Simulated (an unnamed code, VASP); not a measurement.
One calculation of CdSe4, two programs

Contents of INCAR:

```
PREC = Accurate ; ENCUT = 600
EDIFF = 1E-6 ; ISMEAR = 0
SIGMA = 0.1 ; LREAL = F
LASPH = T ; NELM = 80
ALGO = Fast ; ISIF = 3
LWAVE = F ; LCHARG = F
GGA = PE ; IBRION = 2
NSW = 100 ; EDIFFG = -0.01
```

File KPOINTS:

```
regular mesh
0
Gamma
  8 8 8
```

Contents of POSCAR:

```
CdSe4
1.0
   -2.5408974878      2.5408974878      5.4249061432
    2.5408974878     -2.5408974878      5.4249061432
    2.5408974878      2.5408974878     -5.4249061432
Cd Se
1 4
Direct
    0.5000000000      0.5000000000      0.0000000000
    0.3545901258      0.8545901258      0.5000000000
    0.8545901258      0.3545901258      0.5000000000
    0.6454098742      0.1454098742      0.5000000000
    0.1454098742      0.6454098742      0.5000000000
```

Input for the unnamed code:

```yaml
crystal:
  lattice:
    - [-2.5408974878, 2.5408974878, 5.4249061432]
    - [2.5408974878, -2.5408974878, 5.4249061432]
    - [2.5408974878, 2.5408974878, -5.4249061432]
  atoms:
    - { symbol: Cd, position: [0.5, 0.5, 0.0] }
    - { symbol: Se, position: [0.3545901258, 0.8545901258, 0.5] }
    - { symbol: Se, position: [0.8545901258, 0.3545901258, 0.5] }
    - { symbol: Se, position: [0.6454098742, 0.1454098742, 0.5] }
    - { symbol: Se, position: [0.1454098742, 0.6454098742, 0.5] }
basis:
  ecutwfc: 420
kpoints:
  mp_grid: { grid: [8, 8, 8] }
hamiltonian:
  xc: pbe
scf:
  occupations: { method: gaussian, width: 0.1 }
output:
  forces: true
  stress: true
  eigenvalues: true
  write_density: true
  write_potential: true
  elf: true
  volumetric_format: npy
relax:
  adjacent_minimum: "off"
  f_tol: 0.01
  max_steps: 80
  cell: { stress_tol: 0.05 }
```

Alike in both runs: task relaxation of cell and atoms; functional PBE; k mesh 8 × 8 × 8; occupations gaussian, width 0.1 eV; no spin polarisation.

```csv
,VASP,unnamed code
version,VASP 6.6.1,unnamed code
potentials or method,"VASP PAW PBE potentials, release 64 (Cd, Se)","scalar-relativistic, plane waves, PAW"
plane-wave cutoff (eV),600,420
valence electrons in the cell,36,84
```

```tsv
	VASP	unnamed code	unnamed code less VASP
gap on the k mesh at the Fermi level, each at its own relaxed structure (eV)	none	none	-
relaxed volume (Å³/atom)	27.89	27.82	-0.064
relaxed length of the cell vector where the two differ most in proportion (Å)	6.526	6.520	-0.0063
```

A gap of «none» marks a metal or a gap that the smearing closes. VASP's potentials hold 36 valence electrons a cell and the unnamed code's 84, so a difference there can come from the potentials and not from the codes.

Time and hardware:

|  | unnamed code | VASP |
| --- | --- | --- |
| wall time | 27 s | not given |
| run on | 1 thread | 1 core |
| processor | AMD EPYC 9R45 (Zen 5) | virtual AMD Turin |
| launch command | `dft run input.yaml --threads 1 --pin off --max-ram 2560MiB --backend cpu --events-out ev --progress --plain --runs-dir out` | `mpirun -np 1 vasp_std > vasp.out` |

Each run was timed once on a shared host, so it is rough. The unnamed code's time covers its whole relaxation, of 4 steps. The unnamed code was a development build.
